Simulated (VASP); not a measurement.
# ZnO in VASP: a series of runs

ZnO is run at these levels: PBEsol, LDA; tasks: single point.

Everything below comes from runs of VASP 6.6.1. Logs are shortened: lines on timing, memory, paths and dates and some standing lists are left out, and cuts for length are marked.

## 1. The cell of the first run

Symmetry: Fm-3m, No. 225, cubic system. The conventional cell has a = 4.465 Å, b = 4.465 Å, c = 4.465 Å, α = 90.00°, β = 90.00°, γ = 90.00°. Zn (site symmetry m-3m) has 6 O at 2.23 Å within 3.0 Å. Within 3.0 Å of O (site symmetry m-3m) lie 6 Zn at 2.23 Å.

## 2. Single point, PBEsol (strained and its atoms moved)

The input, INCAR:

```
SYSTEM = ZnO
ALGO = Normal
EDIFF = 1E-6
ENCUT = 600
GGA = PS
GGA_COMPAT = .False.
ISIF = 2
ISMEAR = 0
LASPH = .True.
LCHARG = .False.
LREAL = .False.
LWAVE = .False.
NBANDS = 16
NELM = 120
PREC = Accurate
SIGMA = 0.05
```

The input, KPOINTS:

```
k-points
0
Gamma
  14 14 14
  0 0 0
```

The input, POSCAR:

```
ZnO
1.0
    0.0000000000      2.2323558180      2.2323558180
    2.2323558180      0.0000000000      2.2323558180
    2.2323558180      2.2323558180      0.0000000000
Zn O
1 1
Direct
    0.0000000000      0.0000000000      0.0000000000
    0.5000000000      0.5000000000      0.5000000000
```

Potentials or basis: VASP PAW PBE potentials, release 64 (Zn, O).

On the command line:

```bash
> cat potpaw_PBE.64/Zn/POTCAR potpaw_PBE.64/O/POTCAR > POTCAR
> mpirun -np 1 vasp_std > vasp.out
```

OUTCAR:

```text
SYSTEM = ZnO
   EDIFF = 1E-6
   ENCUT = 600
   GGA = PS
   ISIF = 2
   ISMEAR = 0
   LASPH = .True.
   LREAL = .False.
   NELM = 120
   PREC = Accurate

 ion  position               nearest neighbor table
   1  0.000  0.000  0.000-   2 2.23   2 2.23   2 2.23   2 2.23   2 2.23   2 2.23
   2  0.500  0.500  0.500-   1 2.23   1 2.23   1 2.23   1 2.23   1 2.23   1 2.23

  LATTYP: Found a face centered cubic cell.
 ALAT       =     4.4647116360

  Lattice vectors:

 A1 = (   0.0000000000,   2.2323558180,   2.2323558180)
 A2 = (   2.2323558180,   0.0000000000,   2.2323558180)
 A3 = (   2.2323558180,   2.2323558180,   0.0000000000)

Analysis of symmetry for initial positions (statically):
=====================================================================
 Subroutine PRICEL returns:
 Original cell was already a primitive cell.

 Routine SETGRP: Setting up the symmetry group for a
 face centered cubic supercell.

 Subroutine GETGRP returns: Found 48 space group operations
 (whereof 48 operations were pure point group operations)
 out of a pool of 48 trial point group operations.

The static configuration has the point symmetry O_h .

Analysis of symmetry for dynamics (positions and initial velocities):
=====================================================================
 Subroutine PRICEL returns:
 Original cell was already a primitive cell.

 Routine SETGRP: Setting up the symmetry group for a
 face centered cubic supercell.

 Subroutine GETGRP returns: Found 48 space group operations
 (whereof 48 operations were pure point group operations)
 out of a pool of 48 trial point group operations.

The dynamic configuration has the point symmetry O_h .

 Subroutine INISYM returns: Found 48 space group operations
 (whereof 48 operations are pure point group operations),
 and found     1 'primitive' translations

----------------------------------------------------------------------------------------

                                     Primitive cell

  volume of cell :      22.2495

  direct lattice vectors                    reciprocal lattice vectors
     0.000000000  2.232355818  2.232355818    -0.223978631  0.223978631  0.223978631
     2.232355818  0.000000000  2.232355818     0.223978631 -0.223978631  0.223978631
     2.232355818  2.232355818  0.000000000     0.223978631  0.223978631 -0.223978631

  length of vectors
     3.157027874  3.157027874  3.157027874     0.387942369  0.387942369  0.387942369

  position of ions in fractional coordinates (direct lattice)
     0.000000000  0.000000000  0.000000000
     0.500000000  0.500000000  0.500000000

  ion indices of the primitive-cell ions
   primitive index   ion index
                 1           1
                 2           2

----------------------------------------------------------------------------------------

 KPOINTS: k-points

Automatic generation of k-mesh.
 Grid dimensions read from file:
 generate k-points for:   14   14   14

 Generating k-lattice:

  Cartesian coordinates                     Fractional coordinates (reciprocal lattice)
    -0.015998474  0.015998474  0.015998474     0.071428571  0.000000000  0.000000000
     0.015998474 -0.015998474  0.015998474     0.000000000  0.071428571  0.000000000
     0.015998474  0.015998474 -0.015998474     0.000000000  0.000000000  0.071428571

  Length of vectors
     0.027710169  0.027710169  0.027710169

  Shift w.r.t. Gamma in fractional coordinates (k-lattice)
     0.000000000  0.000000000  0.000000000

 Subroutine IBZKPT returns following result:
 ===========================================

 Found    104 irreducible k-points:

 Following reciprocal coordinates:
            Coordinates               Weight
  0.000000  0.000000  0.000000      1.000000
  0.071429  0.000000  0.000000      8.000000
  0.142857  0.000000  0.000000      8.000000
  0.214286  0.000000  0.000000      8.000000
  0.285714  0.000000  0.000000      8.000000
  0.357143  0.000000  0.000000      8.000000
[... 16 lines left out ...]
  0.214286  0.142857  0.000000     24.000000
  0.285714  0.142857  0.000000     24.000000
 [... further k-points ...]
   k-points           NKPTS =    104   k-points in BZ     NKDIM =    104   number of bands    NBANDS=     16
   number of dos      NEDOS =    301   number of ions     NIONS =      2
   total plane-waves  NPLWV =  21952
   dimension x,y,z NGX =    28 NGY =   28 NGZ =   28
   dimension x,y,z NGXF=    56 NGYF=   56 NGZF=   56
   ions per type =               1   1
   NGX,Y,Z   is equivalent  to a cutoff of  14.74, 14.74, 14.74 a.u.
   NGXF,Y,Z  is equivalent  to a cutoff of  29.49, 29.49, 29.49 a.u.
 SYSTEM =  ZnO
   PREC   = accura    normal or accurate (medium, high low for compatibility)
   ISTART =      0    job   : 0-new  1-cont  2-samecut
   ICHARG =      2    charge: 1-file 2-atom 10-const
   ISPIN  =      1    spin polarized calculation?
   LNONCOLLINEAR =      F non collinear calculations
   LSORBIT =      F    spin-orbit coupling
   LASPH  =      T    aspherical Exc in radial PAW
   ENCUT  =  600.0 eV  44.10 Ry    6.64 a.u.   6.31  6.31  6.31*2*pi/ulx,y,z
   NELM   =    120;   NELMIN=  2; NELMDL= -5     # of ELM steps
   EDIFF  = 0.1E-05   stopping-criterion for ELM
   LREAL  =      F    real-space projection
[... 7 lines left out ...]
   TEBEG  =    0.0;   TEEND  =   0.0 temperature during run
   PSTRESS=    0.0 pullay stress
   NELECT =      18.0000    total number of electrons
   NUPDOWN=      -1.0000    fix difference up-down
   EMIN   =  10.00;   EMAX   =-10.00  energy-range for DOS
   EFERMI =   0.00;   METHOD = LEGACY
   ISMEAR =     0;   SIGMA  =   0.05  broadening in eV -4-tet -1-fermi 0-gaus
   EFERMI_NEDOS =   21; number of points for ismear=-14 and -15
   IALGO  =     38    algorithm
   IMIX   =      4    mixing-type and parameters
     AMIX     =   0.40;   BMIX     =  1.00
     AMIX_MAG =   1.60;   BMIX_MAG =  1.00
  volume/ion in A,a.u.               =      11.12        75.07
  Fermi-wavevector in a.u.,A,eV,Ry     =   1.525430  2.882644 31.659891  2.326936
  Thomas-Fermi vector in A             =   2.633601
   LORBIT       =      0    0 simple, 1 ext, 2 COOP (PROOUT), +10 PAW based schemes
   GGA     = PS    functional components
   LHFCALC =     F    Hartree Fock is set to
   AEXX    =    0.0000 exact exchange contribution
   IVDW    =     0    specifies the selected vdW correction
   LEPSILON=     F    determine dielectric tensor
   LRPA    =     F    only Hartree local field effects (RPA)
 non-spin polarized calculation
 Gauss-broadening in eV      SIGMA  =   0.05
  energy-cutoff  :      600.00
  volume of cell :       22.25
 maximum number of plane-waves:       757
 NGX is ok and might be reduce to    28
   NGX = 13   NGY = 13   NGZ = 13

 number of electron      17.9999990 magnetization

 Free energy of the ion-electron system (eV)
  ---------------------------------------------------
  ext. energy  EPLUGINS =         0.00000000
  ---------------------------------------------------
  free energy    TOTEN  =        -9.31556615 eV

  energy without entropy =       -9.31556609  energy(sigma->0) =       -9.31556612

 E-fermi :   1.5116     XC(G=0): -11.8375

 val. band max:        1.3690498658   @ k =   0.5000   0.0000   0.0000
 cond. band min:       1.6326259051   @ k =   0.0000   0.0000   0.0000
 fundamental gap:      0.2635760392
 Fermi energy:         1.5116366365

 k-point     1 :       0.0000    0.0000    0.0000
  band No.  band energies     occupation
      1     -16.1174      2.00000
      2      -3.3217      2.00000
      3      -3.3217      2.00000
      4      -3.3217      2.00000
      5      -3.1561      2.00000
      6      -3.1561      2.00000
[... 8 lines left out ...]
     15      18.9486      0.00000
     16      18.9688      0.00000

 k-point     2 :       0.0714    0.0000    0.0000
  band No.  band energies     occupation
      1     -16.0719      2.00000
      2      -3.3450      2.00000
      3      -3.3185      2.00000
      4      -3.3185      2.00000
      5      -3.1932      2.00000
      6      -3.1932      2.00000
[... 8 lines left out ...]
     15      19.3409      0.00000
     16      19.3409      0.00000

 k-point     3 :       0.1429    0.0000    0.0000
  band No.  band energies     occupation
      1     -15.9412      2.00000
      2      -3.4401      2.00000
      3      -3.3764      2.00000
      4      -3.3764      2.00000
      5      -3.2233      2.00000
      6      -3.2233      2.00000
[... 8 lines left out ...]
     15      19.9145      0.00000
     16      19.9145      0.00000

 k-point     4 :       0.2143    0.0000    0.0000
  band No.  band energies     occupation
      1     -15.7435      2.00000
      2      -3.6844      2.00000
      3      -3.5335      2.00000
      4      -3.5335      2.00000
      5      -3.1781      2.00000
      6      -3.1780      2.00000
[... 8 lines left out ...]
     15      20.6637      0.00000
     16      20.6637      0.00000

 k-point     5 :       0.2857    0.0000    0.0000
  band No.  band energies     occupation
      1     -15.5100      2.00000
      2      -4.1183      2.00000
      3      -3.7042      2.00000
      4      -3.7042      2.00000
      5      -3.1147      2.00000
      6      -3.1147      2.00000
[... 8 lines left out ...]
     15      21.6074      0.00000
     16      21.6074      0.00000

 k-point     6 :       0.3571    0.0000    0.0000
  band No.  band energies     occupation
      1     -15.2846      2.00000
      2      -4.6057      2.00000
      3      -3.8483      2.00000
      4      -3.8483      2.00000
      5      -3.0551      2.00000
      6      -3.0551      2.00000
[... 8 lines left out ...]
     15      22.6869      0.00000
     16      22.6869      0.00000
[... 267 lines left out ...]
 k-point    21 :      -0.0714    0.0714    0.0000
  band No.  band energies     occupation
      1     -15.9983      2.00000
      2      -3.3700      2.00000
      3      -3.3639      2.00000
      4      -3.3114      2.00000
      5      -3.2980      2.00000
      6      -3.1739      2.00000
[... 8 lines left out ...]
     15      19.3116      0.00000
     16      20.4961      0.00000

 k-point    22 :       0.1429    0.1429    0.0000
  band No.  band energies     occupation
      1     -15.8882      2.00000
      2      -3.5887      2.00000
      3      -3.3809      2.00000
      4      -3.3027      2.00000
      5      -3.3027      2.00000
      6      -3.1269      2.00000
[... 8 lines left out ...]
     15      22.5776      0.00000
     16      22.5776      0.00000

 k-point    23 :       0.2143    0.1429    0.0000
  band No.  band energies     occupation
      1     -15.7478      2.00000
      2      -3.7936      2.00000
      3      -3.4380      2.00000
      4      -3.3263      2.00000
      5      -3.2725      2.00000
      6      -3.1112      2.00000
[... 8 lines left out ...]
     15      22.7536      0.00000
     16      23.3252      0.00000

 k-point    24 :       0.2857    0.1429    0.0000
  band No.  band energies     occupation
      1     -15.5559      2.00000
      2      -4.0269      2.00000
      3      -3.5601      2.00000
      4      -3.4361      2.00000
      5      -3.2243      2.00000
      6      -3.0694      2.00000
[... 8 lines left out ...]
     15      22.7262      0.00000
     16      23.7650      0.00000

 [... further k-points ...]
[... 5 lines left out ...]
  --------------------------------------------------------------------------------------
  -------------------------------------------------------------------------------------
  Total       -2.5558853     -2.5558853     -2.5558853     -0.0000000     -0.0000000      0.0000000
  in kB     -184.0482483   -184.0482483   -184.0482483     -0.0000000     -0.0000000      0.0000000
  external PRESSURE =    -184.0482483 kB  Pullay stress =       0.0000000 kB

 VOLUME and BASIS-vectors are now :
 -----------------------------------------------------------------------------
  energy-cutoff  :      600.00
  volume of cell :       22.25
      direct lattice vectors                 reciprocal lattice vectors
     0.000000000  2.232355818  2.232355818    -0.223978631  0.223978631  0.223978631
     2.232355818  0.000000000  2.232355818     0.223978631 -0.223978631  0.223978631
     2.232355818  2.232355818  0.000000000     0.223978631  0.223978631 -0.223978631

 POSITION                                       TOTAL-FORCE (eV/Angst)
 -----------------------------------------------------------------------------------
      0.00000      0.00000      0.00000         0.000000      0.000000      0.000000
      2.23236      2.23236      2.23236        -0.000000     -0.000000     -0.000000
 -----------------------------------------------------------------------------------
    total drift:                                0.000000      0.000000      0.000000

  FREE ENERGIE OF THE ION-ELECTRON SYSTEM (eV)
  ---------------------------------------------------
  free  energy   TOTEN  =        -9.3155661546 eV

  energy  without entropy=       -9.3155660896  energy(sigma->0) =       -9.31556612
```

Run time: 45 s. Hardware: 1 thread of Intel Xeon Platinum 8488C (Sapphire Rapids), shared host; peak memory 0.18 GiB.

What came out:

* Free energy: -9.3156 eV
* Pressure: -18.4 GPa
* Band gap on the k mesh: 0.26 eV, indirect (least direct gap 1.23 eV)

Caveat: the cell differs from its parent crystal (strained and its atoms moved); the PAW data sets were made with another functional, which shifts forces and pressure a little. A k mesh can miss the band edges.

(Continued in part 2 of 2.)
